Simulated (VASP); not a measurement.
# Ti2CdTe3 (P6/mmm) in VASP: further runs

The runs below take Ti2CdTe3 through single point, with PBE.

All numbers are computed with VASP 6.6.1; they aren't measurements. Logs are shortened: lines on timing, memory, paths and dates and some standing lists are left out, and cuts for length are marked.

## Step 1: The cell of the first run

The structure is hexagonal, space group P6/mmm (No. 191). Conventional cell: a = 6.182 Å, b = 6.182 Å, c = 4.777 Å, α = 90.00°, β = 90.00°, γ = 120.00°. Within 3.9 Å of Ti (site symmetry -6m2) lie 6 Te at 2.98 Å and 3 Cd at 3.57 Å and 3 Ti at 3.57 Å. Cd (site symmetry 6/mmm) has 6 Ti at 3.57 Å and 12 Te at 3.91 Å and 2 Cd at 4.78 Å within 4.8 Å. Within 4.0 Å of Te (site symmetry mmm) lie 4 Ti at 2.98 Å and 4 Te at 3.09 Å and 4 Cd at 3.91 Å.

The cell was generated, and may not be a known phase.

## Step 2: Single point, PBE

Input file INCAR:

```
SYSTEM = Ti2CdTe3
PREC = Accurate ; ENCUT = 500
EDIFF = 1E-6 ; ISMEAR = 0
SIGMA = 0.1 ; LREAL = .FALSE.
LASPH = .TRUE. ; NELM = 120
ALGO = Normal ; ISIF = 2
LWAVE = .FALSE. ; LCHARG = .TRUE.
GGA = PE ; LELF = .TRUE.
LVHAR = .TRUE. ; NBANDS = 36
GGA_COMPAT = .FALSE.
```

Input file KPOINTS:

```
regular mesh
0
G
  3 3 4
  0 0 0
```

Input file POSCAR:

```
Ti2CdTe3
1.0
    6.1816190200      0.0000000000      0.0000000000
   -3.0908095100      5.3534391100      0.0000000000
    0.0000000000      0.0000000000      4.7766067700
Ti Cd Te
2 1 3
Direct
    0.3333333300      0.6666666700      0.0000000000
    0.6666666700      0.3333333300      0.0000000000
    0.0000000000      0.0000000000      0.0000000000
    0.5000000000      0.0000000000      0.5000000000
    0.5000000000      0.5000000000      0.5000000000
    0.0000000000      0.5000000000      0.5000000000
```

Potentials or basis: VASP PAW PBE potentials, release 64 (Ti_sv, Cd, Te).

On the command line:

```bash
$ cat potpaw_PBE.64/Ti_sv/POTCAR potpaw_PBE.64/Cd/POTCAR potpaw_PBE.64/Te/POTCAR > POTCAR
$ mpirun -np 1 vasp_std > vasp.out
```

OUTCAR:

```text
SYSTEM = Ti2CdTe3
   PREC = Accurate
   ENCUT = 500
   EDIFF = 1E-6
   ISMEAR = 0
   LREAL = .FALSE.
   LASPH = .TRUE.
   NELM = 120
   ISIF = 2
   GGA = PE

 ion  position               nearest neighbor table
   1  0.333  0.667  0.000-   6 2.98   6 2.98   4 2.98   4 2.98   5 2.98   5 2.98
   2  0.667  0.333  0.000-   6 2.98   6 2.98   4 2.98   4 2.98   5 2.98   5 2.98
   3  0.000  0.000  0.000-
   4  0.500  0.000  0.500-   1 2.98   2 2.98   1 2.98   2 2.98   5 3.09   6 3.09   5 3.09   6 3.09

   5  0.500  0.500  0.500-   1 2.98   2 2.98   1 2.98   2 2.98   6 3.09   6 3.09   4 3.09   4 3.09

   6  0.000  0.500  0.500-   1 2.98   2 2.98   1 2.98   2 2.98   5 3.09   5 3.09   4 3.09   4 3.09

  LATTYP: Found a hexagonal cell.
 ALAT       =     6.1816190200
 C/A-ratio  =     0.7727112840

  Lattice vectors:

 A1 = (   6.1816190200,   0.0000000000,   0.0000000000)
 A2 = (  -3.0908095100,   5.3534391100,   0.0000000000)
 A3 = (   0.0000000000,   0.0000000000,   4.7766067700)

Analysis of symmetry for initial positions (statically):
=====================================================================
 Subroutine PRICEL returns:
 Original cell was already a primitive cell.

 Routine SETGRP: Setting up the symmetry group for a
 hexagonal supercell.

 Subroutine GETGRP returns: Found 24 space group operations
 (whereof 24 operations were pure point group operations)
 out of a pool of 24 trial point group operations.

The static configuration has the point symmetry D_6h.

Analysis of symmetry for dynamics (positions and initial velocities):
=====================================================================
 Subroutine PRICEL returns:
 Original cell was already a primitive cell.

 Routine SETGRP: Setting up the symmetry group for a
 hexagonal supercell.

 Subroutine GETGRP returns: Found 24 space group operations
 (whereof 24 operations were pure point group operations)
 out of a pool of 24 trial point group operations.

The dynamic configuration has the point symmetry D_6h.

 Subroutine INISYM returns: Found 24 space group operations
 (whereof 24 operations are pure point group operations),
 and found     1 'primitive' translations

----------------------------------------------------------------------------------------

[... 83 lines left out ...]
   NELM   =    120;   NELMIN=  2; NELMDL= -5     # of ELM steps
   EDIFF  = 0.1E-05   stopping-criterion for ELM
   LREAL  =      F    real-space projection
   EDIFFG = 0.1E-04   stopping-criterion for IOM
   NSW    =      0    number of steps for IOM
   IBRION =     -1    ionic relax: 0-MD 1-quasi-New 2-CG
   NFREE  =      0    steps in history (QN), initial steepest desc. (CG)
   ISIF   =      2    stress and relaxation
   ISYM   =      2    0-nonsym 1-usesym 2-fastsym
   POTIM  = 0.5000    time-step for ionic-motion
   TEBEG  =    0.0;   TEEND  =   0.0 temperature during run
   PSTRESS=    0.0 pullay stress
   NELECT =      54.0000    total number of electrons
   NUPDOWN=      -1.0000    fix difference up-down
   EMIN   =  10.00;   EMAX   =-10.00  energy-range for DOS
   EFERMI =   0.00;   METHOD = LEGACY
   ISMEAR =     0;   SIGMA  =   0.10  broadening in eV -4-tet -1-fermi 0-gaus
   EFERMI_NEDOS =   21; number of points for ismear=-14 and -15
   IALGO  =     38    algorithm
   IMIX   =      4    mixing-type and parameters
     AMIX     =   0.40;   BMIX     =  1.00
     AMIX_MAG =   1.60;   BMIX_MAG =  1.00
  volume/ion in A,a.u.               =      26.35       177.79
  Fermi-wavevector in a.u.,A,eV,Ry     =   1.144426  2.162652 17.819712  1.309712
  Thomas-Fermi vector in A             =   2.281118
   LORBIT       =      0    0 simple, 1 ext, 2 COOP (PROOUT), +10 PAW based schemes
   GGA     = PE    functional components
   LHFCALC =     F    Hartree Fock is set to
   AEXX    =    0.0000 exact exchange contribution
   IVDW    =     0    specifies the selected vdW correction
   LEPSILON=     F    determine dielectric tensor
   LRPA    =     F    only Hartree local field effects (RPA)
 non-spin polarized calculation
 Gauss-broadening in eV      SIGMA  =   0.10
  energy-cutoff  :      500.00
  volume of cell :      158.07
 maximum number of plane-waves:      4026
 NGX is ok and might be reduce to    48

 number of electron      53.9999998 magnetization

 Free energy of the ion-electron system (eV)
  ---------------------------------------------------
  ext. energy  EPLUGINS =         0.00000000
  ---------------------------------------------------
  free energy    TOTEN  =       -24.82526580 eV

  energy without entropy =      -24.77391383  energy(sigma->0) =      -24.79958982

 E-fermi :   6.6773     XC(G=0):  -9.9245

 val. band max:        6.6760436145   @ k =   0.3333   0.3333   0.5000
 cond. band min:       6.7054987254   @ k =   0.0000   0.0000   0.0000
 fundamental gap:      0.0294551110
 Fermi energy:         6.6773393987

 k-point     1 :       0.0000    0.0000    0.0000
  band No.  band energies     occupation
      1     -51.0557      2.00000
      2     -51.0515      2.00000
      3     -27.3752      2.00000
      4     -27.3752      2.00000
      5     -27.3448      2.00000
      6     -27.3448      2.00000
[... 340 lines left out ...]
     35       8.0678      0.00000
     36       9.2884      0.00000

------------------------ aborting loop because EDIFF is reached ----------------------------------------

  FORCE on cell =-STRESS in cart. coord.  units (eV):
  Direction    XX          YY          ZZ          XY          YZ          ZX
  --------------------------------------------------------------------------------------
  -------------------------------------------------------------------------------------
  Total        2.1237073      2.1237073     -8.3036685      0.0000000     -0.0000000      0.0000000
  in kB       21.5253708     21.5253708    -84.1639276      0.0000000     -0.0000000      0.0000000
  external PRESSURE =     -13.7043954 kB  Pullay stress =       0.0000000 kB

 VOLUME and BASIS-vectors are now :
 -----------------------------------------------------------------------------
  energy-cutoff  :      500.00
  volume of cell :      158.07
      direct lattice vectors                 reciprocal lattice vectors
     6.181619020  0.000000000  0.000000000     0.161769918  0.093397905  0.000000000
    -3.090809510  5.353439110  0.000000000     0.000000000  0.186795811  0.000000000
     0.000000000  0.000000000  4.776606770     0.000000000  0.000000000  0.209353637

 POSITION                                       TOTAL-FORCE (eV/Angst)
 -----------------------------------------------------------------------------------
     -0.00000      3.56896      0.00000         0.000000     -0.000000      0.000000
      3.09081      1.78448      0.00000        -0.000000      0.000000      0.000000
      0.00000      0.00000      0.00000        -0.000000      0.000000      0.000000
      3.09081      0.00000      2.38830        -0.000000      0.000000      0.000000
      1.54540      2.67672      2.38830        -0.000000      0.000000      0.000000
     -1.54540      2.67672      2.38830        -0.000000      0.000000      0.000000
 -----------------------------------------------------------------------------------
    total drift:                               -0.000000      0.000000     -0.000000

  FREE ENERGIE OF THE ION-ELECTRON SYSTEM (eV)
  ---------------------------------------------------
  free  energy   TOTEN  =       -24.8252657992 eV

  energy  without entropy=      -24.7739138345  energy(sigma->0) =      -24.79958982
```

stdout:

```text
POSCAR found type information on POSCAR TiCdTe
 POSCAR found :  3 types and       6 ions
 scaLAPACK will be used
 LDA part: xc-table for (Slater+PW92), standard interpolation
 POSCAR, INCAR and KPOINTS ok, starting setup
 FFT: planning ... GRIDC
 FFT: planning ... GRID_SOFT
 FFT: planning ... GRID
 WAVECAR not read
 entering main loop
```

Wall time 70 s (1 thread of Intel Xeon 8481C, shared host); peak memory 0.3 GiB.

Results:

```
Free energy            : -24.8253 eV
Pressure               : -1.4 GPa
Band gap on the k mesh : zero (bands 27 and 28 overlap by 0.71 eV)
```

Stress tensor (GPa, compression positive):
```
 2.15  0.00  0.00
 0.00  2.15  0.00
 0.00  0.00 -8.42
```

Caveat: the k points lie up to 0.39 Å⁻¹ apart, too coarse for converged energies and pressures of a metal; spin-orbit coupling is left out, which moves the levels of the heavy elements.

## Step 3: Single point, PBE, collinear spin

Input file INCAR:

```
  PREC = Accurate
  ENCUT = 500
  EDIFF = 1E-6
  ISMEAR = 0
  SIGMA = 0.1
  LREAL = False
  LASPH = True
  NELM = 200
  ALGO = Normal
  ISIF = 2
  LWAVE = False
  LCHARG = True
  ISPIN = 2
  MAGMOM = 1 1 0 0 0 0
  LORBIT = 11
  LMAXMIX = 4
  GGA = PE
  LELF = True
  LVHAR = True
  NBANDS = 40
  GGA_COMPAT = False
```

Input file KPOINTS:

```
regular mesh
0
Gamma
  3 3 4
```

POSCAR is that of step 2.

Potentials or basis: VASP PAW PBE potentials, release 64 (Ti_sv, Cd, Te).

On the command line:

```bash
$ cat potpaw_PBE.64/Ti_sv/POTCAR potpaw_PBE.64/Cd/POTCAR potpaw_PBE.64/Te/POTCAR > POTCAR
$ mpirun -np 1 vasp_std > vasp.out
```

Wall time 7.7 min (1 thread of Intel Xeon 8481C, shared host); peak memory 0.4 GiB.

Results (log left out):

```
Free energy                                           : -24.9129 eV
Pressure                                              : 0.0 GPa
Net moment                                            : 2.97 μB per cell
Site moments                                          : Ti +1.14; Cd -0.00; Te -0.02 μB
Valence electrons inside the program's atomic spheres : Ti 10.12; Cd 10.24; Te 3.40
```

Stress tensor (GPa, compression positive):
```
 3.99  0.00  0.00
 0.00  3.99  0.00
 0.00  0.00 -8.08
```

Levels at points of the mesh, in eV from the Fermi level:
Spin up:
| k point | band 27 | band 28 | band 29 | band 30 | band 31 | band 32 |
| --- | --- | --- | --- | --- | --- | --- |
| (0.00, 0.00, 0.00) | -0.25 | -0.20 | -0.20 | -0.09 | 0.92 | 0.92 |
| (0.00, 0.00, 0.50) | 0.15 | 0.15 | 0.31 | 0.46 | 0.46 | 0.55 |
Spin down:
| k point | band 23 | band 24 | band 25 | band 26 | band 27 | band 28 | band 29 | band 30 |
| --- | --- | --- | --- | --- | --- | --- | --- | --- |
| (0.00, 0.00, 0.00) | -3.07 | 0.52 | 0.52 | 0.58 | 0.58 | 0.62 | 0.73 | 0.73 |
| (0.00, 0.00, 0.50) | -1.54 | -0.54 | -0.54 | -0.11 | 0.74 | 0.74 | 0.76 | 1.18 |

Caveat: the k points lie up to 0.39 Å⁻¹ apart; spin-orbit coupling is left out, which moves the levels of the heavy elements.

The gap in the log of VASP goes by the Fermi energy; the results here count the filled bands.